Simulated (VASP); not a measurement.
# SnO2 in VASP: notebook

SnO2 is run at these levels: PBE+D3(BJ); tasks: single point.

All numbers are computed with VASP 6.6.1; they aren't measurements. Logs are shortened: lines on timing, memory, paths and dates and some standing lists are left out, and cuts for length are marked.

## Step 1: The cell of the first run

The cell holds a slab with vacuum, 3 atoms: a = 2.958 Å, b = 2.958 Å, c = 32.000 Å, α = 90.00°, β = 90.00°, γ = 120.00°.

## Step 2: Single point, PBE+D3(BJ)

Input file INCAR:

```
SYSTEM = SnO2
  ALGO = Normal
  DIPOL = 0.5 0.5 0.500
  EDIFF = 1E-6
  ENCUT = 520
  GGA = PE
  GGA_COMPAT = .False.
  IDIPOL = 3
  ISIF = 2
  ISMEAR = 0
  IVDW = 12
  LASPH = .True.
  LCHARG = .True.
  LDIPOL = .True.
  LELF = .True.
  LREAL = .False.
  LVACPOTAV = .True.
  LVHAR = .True.
  LWAVE = .False.
  NBANDS = 20
  NELM = 120
  NELMDL = -8
  PREC = Accurate
  SIGMA = 0.02
```

Input file KPOINTS:

```
k-points
0
Gamma
  9 9 1
  0 0 0
```

Input file POSCAR:

```
SnO2
1.0
    2.9580000000      0.0000000000      0.0000000000
   -1.4790000000      2.5617031444      0.0000000000
    0.0000000000      0.0000000000     32.0000000000
Sn O
1 2
Direct
    0.0000000000      0.0000000000      0.5000000000
    0.3333333333      0.6666666667      0.5339375000
    0.6666666667      0.3333333333      0.4660625000
```

Potentials or basis: VASP PAW PBE potentials, release 64 (Sn_d, O).

On the command line:

```sh
$ cat potpaw_PBE.64/Sn_d/POTCAR potpaw_PBE.64/O/POTCAR > POTCAR
$ mpirun -np 1 vasp_std > vasp.out
```

OUTCAR:

```text
SYSTEM = SnO2
   EDIFF = 1E-6
   ENCUT = 520
   GGA = PE
   ISIF = 2
   ISMEAR = 0
   IVDW = 12
   LASPH = .True.
   LREAL = .False.
   NELM = 120
   NELMDL = -8
   PREC = Accurate
 IVDW          = 12

 ion  position               nearest neighbor table
   1  0.000  0.000  0.500-   2 2.02   3 2.02   3 2.02   2 2.02   3 2.02   2 2.02
   2  0.333  0.667  0.534-   1 2.02   1 2.02   1 2.02
   3  0.667  0.333  0.466-   1 2.02   1 2.02   1 2.02

  LATTYP: Found a hexagonal cell.
 ALAT       =     2.9580000000
 C/A-ratio  =    10.8181203516

  Lattice vectors:

 A1 = (   2.9580000000,   0.0000000000,   0.0000000000)
 A2 = (  -1.4790000000,   2.5617031444,   0.0000000000)
 A3 = (   0.0000000000,   0.0000000000,  32.0000000000)

Analysis of symmetry for initial positions (statically):
=====================================================================
 Subroutine PRICEL returns:
 Original cell was already a primitive cell.

 Routine SETGRP: Setting up the symmetry group for a
 hexagonal supercell.

 Subroutine GETGRP returns: Found 12 space group operations
 (whereof 12 operations were pure point group operations)
 out of a pool of 24 trial point group operations.

The static configuration has the point symmetry D_3d.

Analysis of symmetry for dynamics (positions and initial velocities):
=====================================================================
 Subroutine PRICEL returns:
 Original cell was already a primitive cell.

 Routine SETGRP: Setting up the symmetry group for a
 hexagonal supercell.

 Subroutine GETGRP returns: Found 12 space group operations
 (whereof 12 operations were pure point group operations)
 out of a pool of 24 trial point group operations.

The dynamic configuration has the point symmetry D_3d.

 Subroutine INISYM returns: Found 12 space group operations
 (whereof 12 operations are pure point group operations),
 and found     1 'primitive' translations

----------------------------------------------------------------------------------------

                                     Primitive cell

  volume of cell :     242.4806

  direct lattice vectors                    reciprocal lattice vectors
     2.958000000  0.000000000  0.000000000     0.338066261  0.195182647  0.000000000
    -1.479000000  2.561703144  0.000000000     0.000000000  0.390365294  0.000000000
     0.000000000  0.000000000 32.000000000     0.000000000  0.000000000  0.031250000

  length of vectors
     2.958000000  2.958000000 32.000000000     0.390365294  0.390365294  0.031250000

  position of ions in fractional coordinates (direct lattice)
     0.000000000  0.000000000  0.500000000
     0.333333333  0.666666667  0.533937500
     0.666666667  0.333333333  0.466062500

  ion indices of the primitive-cell ions
   primitive index   ion index
                 1           1
                 2           2
                 3           3

----------------------------------------------------------------------------------------

 KPOINTS: k-points

Automatic generation of k-mesh.
 Grid dimensions read from file:
 generate k-points for:    9    9    1

 Generating k-lattice:

  Cartesian coordinates                     Fractional coordinates (reciprocal lattice)
     0.037562918  0.021686961  0.000000000     0.111111111  0.000000000  0.000000000
     0.000000000  0.043373922  0.000000000     0.000000000  0.111111111  0.000000000
     0.000000000  0.000000000  0.031250000     0.000000000  0.000000000  1.000000000

  Length of vectors
     0.043373922  0.043373922  0.031250000

  Shift w.r.t. Gamma in fractional coordinates (k-lattice)
     0.000000000  0.000000000  0.000000000

 Subroutine IBZKPT returns following result:
 ===========================================

 Found     12 irreducible k-points:

 Following reciprocal coordinates:
            Coordinates               Weight
  0.000000  0.000000  0.000000      1.000000
  0.111111  0.000000  0.000000      6.000000
  0.222222  0.000000  0.000000      6.000000
  0.333333  0.000000  0.000000      6.000000
  0.444444  0.000000  0.000000      6.000000
  0.111111  0.111111  0.000000      6.000000
  0.222222  0.111111  0.000000     12.000000
  0.333333  0.111111  0.000000     12.000000
  0.444444  0.111111  0.000000      6.000000
  0.222222  0.222222  0.000000      6.000000
  0.333333  0.222222  0.000000     12.000000
  0.333333  0.333333  0.000000      2.000000
   k-points           NKPTS =     12   k-points in BZ     NKDIM =     12   number of bands    NBANDS=     20
   number of dos      NEDOS =    301   number of ions     NIONS =      3
   total plane-waves  NPLWV = 138240
   dimension x,y,z NGX =    24 NGY =   24 NGZ =  240
   dimension x,y,z NGXF=    48 NGYF=   48 NGZF=  480
   ions per type =               1   2
   NGX,Y,Z   is equivalent  to a cutoff of  13.49, 13.49, 12.47 a.u.
   NGXF,Y,Z  is equivalent  to a cutoff of  26.98, 26.98, 24.94 a.u.
 SYSTEM =  SnO2
   PREC   = accura    normal or accurate (medium, high low for compatibility)
   ISTART =      0    job   : 0-new  1-cont  2-samecut
   ICHARG =      2    charge: 1-file 2-atom 10-const
   ISPIN  =      1    spin polarized calculation?
   LNONCOLLINEAR =      F non collinear calculations
   LSORBIT =      F    spin-orbit coupling
   LASPH  =      T    aspherical Exc in radial PAW
   ENCUT  =  520.0 eV  38.22 Ry    6.18 a.u.   5.50  5.50 59.50*2*pi/ulx,y,z
   NELM   =    120;   NELMIN=  2; NELMDL= -8     # of ELM steps
   EDIFF  = 0.1E-05   stopping-criterion for ELM
   LREAL  =      F    real-space projection
   EDIFFG = 0.1E-04   stopping-criterion for IOM
   NSW    =      0    number of steps for IOM
   IBRION =     -1    ionic relax: 0-MD 1-quasi-New 2-CG
   NFREE  =      0    steps in history (QN), initial steepest desc. (CG)
   ISIF   =      2    stress and relaxation
   ISYM   =      2    0-nonsym 1-usesym 2-fastsym
   POTIM  = 0.5000    time-step for ionic-motion
   TEBEG  =    0.0;   TEEND  =   0.0 temperature during run
   PSTRESS=    0.0 pullay stress
   NELECT =      26.0000    total number of electrons
   NUPDOWN=      -1.0000    fix difference up-down
   EMIN   =  10.00;   EMAX   =-10.00  energy-range for DOS
   EFERMI =   0.00;   METHOD = LEGACY
   ISMEAR =     0;   SIGMA  =   0.02  broadening in eV -4-tet -1-fermi 0-gaus
   EFERMI_NEDOS =   21; number of points for ismear=-14 and -15
   IALGO  =     38    algorithm
   IMIX   =      4    mixing-type and parameters
     AMIX     =   0.40;   BMIX     =  1.00
     AMIX_MAG =   1.60;   BMIX_MAG =  1.00
  volume/ion in A,a.u.               =      80.83       545.45
  Fermi-wavevector in a.u.,A,eV,Ry     =   0.777750  1.469735  8.230107  0.604896
  Thomas-Fermi vector in A             =   1.880503
   LORBIT       =      0    0 simple, 1 ext, 2 COOP (PROOUT), +10 PAW based schemes
   GGA     = PE    functional components
   LHFCALC =     F    Hartree Fock is set to
   AEXX    =    0.0000 exact exchange contribution
   IVDW    =    12    specifies the selected vdW correction
   LEPSILON=     F    determine dielectric tensor
   LRPA    =     F    only Hartree local field effects (RPA)
 non-spin polarized calculation
 Gauss-broadening in eV      SIGMA  =   0.02
  energy-cutoff  :      520.00
  volume of cell :      242.48
 maximum number of plane-waves:      6635
 NGX is ok and might be reduce to    24
   NGX = 11   NGY = 11   NGZ =119

 number of electron      26.0000011 magnetization

 dipolmoment           0.000000      0.000000     -0.000000 electrons x Angstroem

 Free energy of the ion-electron system (eV)
  ---------------------------------------------------
  ext. energy  EPLUGINS =         0.00000000
  ---------------------------------------------------
  free energy    TOTEN  =       -17.32218733 eV

  energy without entropy =      -17.32218733  energy(sigma->0) =      -17.32218733

 E-fermi :  -6.7503     XC(G=0):  -1.9262

 val. band max:       -6.9228499106   @ k =   0.2222   0.2222   0.0000
 cond. band min:      -2.8140770475   @ k =   0.0000   0.0000   0.0000
 fundamental gap:      4.1087728631
 Fermi energy:        -6.7503221863

 k-point     1 :       0.0000    0.0000    0.0000
  band No.  band energies     occupation
      1     -26.8144      2.00000
      2     -26.3468      2.00000
      3     -26.3468      2.00000
      4     -25.8813      2.00000
      5     -25.8813      2.00000
      6     -25.2864      2.00000
[... 12 lines left out ...]
     19       2.3266      0.00000
     20       2.7323      0.00000

 k-point     2 :       0.1111    0.0000    0.0000
  band No.  band energies     occupation
      1     -26.7110      2.00000
      2     -26.5105      2.00000
      3     -26.2889      2.00000
      4     -25.9869      2.00000
      5     -25.8906      2.00000
      6     -25.2173      2.00000
[... 12 lines left out ...]
     19       2.6079      0.00000
     20       2.9982      0.00000

 k-point     3 :       0.2222    0.0000    0.0000
  band No.  band energies     occupation
      1     -27.0519      2.00000
      2     -26.3163      2.00000
      3     -26.1515      2.00000
      4     -26.0818      2.00000
      5     -25.9013      2.00000
      6     -24.9695      2.00000
[... 12 lines left out ...]
     19       3.4576      0.00000
     20       3.7566      0.00000

 k-point     4 :       0.3333    0.0000    0.0000
  band No.  band energies     occupation
      1     -27.4702      2.00000
      2     -26.2365      2.00000
      3     -26.0602      2.00000
      4     -25.9369      2.00000
      5     -25.8415      2.00000
      6     -24.5018      2.00000
[... 153 lines left out ...]
 k-point    11 :       0.3333    0.2222    0.0000
  band No.  band energies     occupation
      1     -27.4243      2.00000
      2     -26.7315      2.00000
      3     -26.1391      2.00000
      4     -25.9333      2.00000
      5     -25.7855      2.00000
      6     -22.9858      2.00000
[... 12 lines left out ...]
     19       6.8080      0.00000
     20       7.4358      0.00000

 k-point    12 :       0.3333    0.3333    0.0000
  band No.  band energies     occupation
      1     -27.1360      2.00000
      2     -27.1360      2.00000
      3     -26.0219      2.00000
      4     -26.0219      2.00000
      5     -25.8090      2.00000
      6     -22.1157      2.00000
[... 12 lines left out ...]
     19       7.6555      0.00000
     20       7.6555      0.00000

------------------------ aborting loop because EDIFF is reached ----------------------------------------

 vacuum level on the upper side and lower side of the slab       (xc-potential included)        -0.089        -0.089

 Edisp (eV)   -0.41728

 E8    (eV) :    -0.1760

  FORCE on cell =-STRESS in cart. coord.  units (eV):
  Direction    XX          YY          ZZ          XY          YZ          ZX
  --------------------------------------------------------------------------------------
  -------------------------------------------------------------------------------------
  Total      10.55354    10.55354     2.25562     0.00000     0.00000     0.00000
  in kB      69.73195    69.73195    14.90389     0.00000     0.00000     0.00000
  external pressure =       51.46 kB  Pullay stress =        0.00 kB

 VOLUME and BASIS-vectors are now :
 -----------------------------------------------------------------------------
  energy-cutoff  :      520.00
  volume of cell :      242.48
      direct lattice vectors                 reciprocal lattice vectors
     2.958000000  0.000000000  0.000000000     0.338066261  0.195182647  0.000000000
    -1.479000000  2.561703144  0.000000000     0.000000000  0.390365294  0.000000000
     0.000000000  0.000000000 32.000000000     0.000000000  0.000000000  0.031250000

 POSITION                                       TOTAL-FORCE (eV/Angst)
 -----------------------------------------------------------------------------------
      0.00000      0.00000     16.00000        -0.000000      0.000000      0.000000
     -0.00000      1.70780     17.08600        -0.000000      0.000000      1.065472
      1.47900      0.85390     14.91400         0.000000      0.000000     -1.065472
 -----------------------------------------------------------------------------------
    total drift:                                0.000000      0.000000      0.000000

  FREE ENERGIE OF THE ION-ELECTRON SYSTEM (eV)
  ---------------------------------------------------
  free  energy   TOTEN  =       -17.7394683549 eV

  energy  without entropy=      -17.7394683549  energy(sigma->0) =      -17.73946835

 vacuum level on the upper side and lower side of the slab         2.054         2.054
```

Wall time 2.7 min (1 thread of Intel Xeon 8481C, shared host); peak memory 0.38 GiB.

Results:

```yaml
Free_energy: -17.7395 eV
Largest_force: 1.065 eV/Å
Band_gap_on_the_k_mesh: 4.11 eV (least direct gap 4.21 eV)
Dispersion_energy_per_atom: -0.139 eV
Ionisation_potential_of_the_upper_face: 8.98 eV
```

Forces on the atoms (eV/Å):
```
Sn   0.000  0.000  0.000
O    0.000  0.000  1.065
O    0.000  0.000 -1.065
```

Levels at points of the mesh, in eV from the valence-band top:
```
           k point  band 10  band 11  band 12  band 13  band 14  band 15  band 16  band 17
(0.00, 0.00, 0.00)    -0.86    -0.80    -0.10    -0.10     4.11     6.98     8.74     8.81
```

Caveat: spin-orbit coupling is left out, which moves the levels of the heavy elements.

[end of part 1 of 3]
